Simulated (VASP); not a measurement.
Write the native input for VASP 6.6.1 that does the following.

| Quantity | Value |
| --- | --- |
| Task | electric field gradients |
| Functional | LDA |
| Potentials or basis | VASP PAW LDA potentials, release 64 (Zr_sv, Os) |
| Cutoff | 520 eV |
| k mesh | 13 × 13 × 13 |
| Occupations | fermi-dirac, width 0.03 eV |
| Spin | no spin polarisation |
| Dipole correction | no |
| Further INCAR settings | ALGO = Normal; EDIFF = 1e-08; NBANDS = 17 |

The structure of ZrOs lies in POSCAR:

```
ZrOs
1.0
    3.2630000000      0.0000000000      0.0000000000
    0.0000000000      3.2630000000      0.0000000000
    0.0000000000      0.0000000000      3.3282600000
Zr Os
1 1
Direct
    0.5000000000      0.5000000000      0.5000000000
    0.0000000000      0.0000000000      0.0000000000
```

This cell differs from its parent crystal: zz strain of +2 %.

One way to write it, as run:

INCAR

```
PREC     = Accurate       # precision mode
ENCUT    = 520            # plane-wave cutoff, eV
EDIFF    = 1E-8           # SCF threshold, eV
ISMEAR   = -1             # smearing method
SIGMA    = 0.03           # smearing width, eV
LREAL    = False          # projectors in reciprocal space
LASPH    = True           # aspherical terms in the spheres
NELM     = 80             # most SCF steps
ALGO     = Normal         # electronic algorithm
ISIF     = 2              # what is computed and relaxed
LWAVE    = False          # write WAVECAR
LCHARG   = False          # write CHGCAR
GGA      = CA             # functional
LEFG     = True         
NBANDS   = 17             # bands
```

KPOINTS

```
Automatic mesh
0
Gamma
  13 13 13
```

Potentials or basis: VASP PAW LDA potentials, release 64 (Zr_sv, Os).

Run with:

```bash
$ cat potpaw_LDA.64/Zr_sv/POTCAR potpaw_LDA.64/Os/POTCAR > POTCAR
$ mpirun -np 1 vasp_std > vasp.out
```

It gave:

```
Pressure                                : -11.1 GPa
Band gap on the k mesh                  : zero (bands 10 and 11 overlap by 1.14 eV)
Largest electric field gradient by atom : Zr -3.8; Os +38.0 V/Å²
```

Caveat: the cell differs from its parent crystal (zz strain of +2 %); the cell stands under tension; without QUAD_EFG the Cq values of the log hold for a quadrupole moment of 1 mb, not for the nuclei; spin-orbit coupling is left out, which moves the levels of the heavy elements.

Run time: 55 s on 1 thread of Intel(R) Xeon(R) Platinum 8488C (Sapphire Rapids) (shared host), peak memory 0.23 GiB.
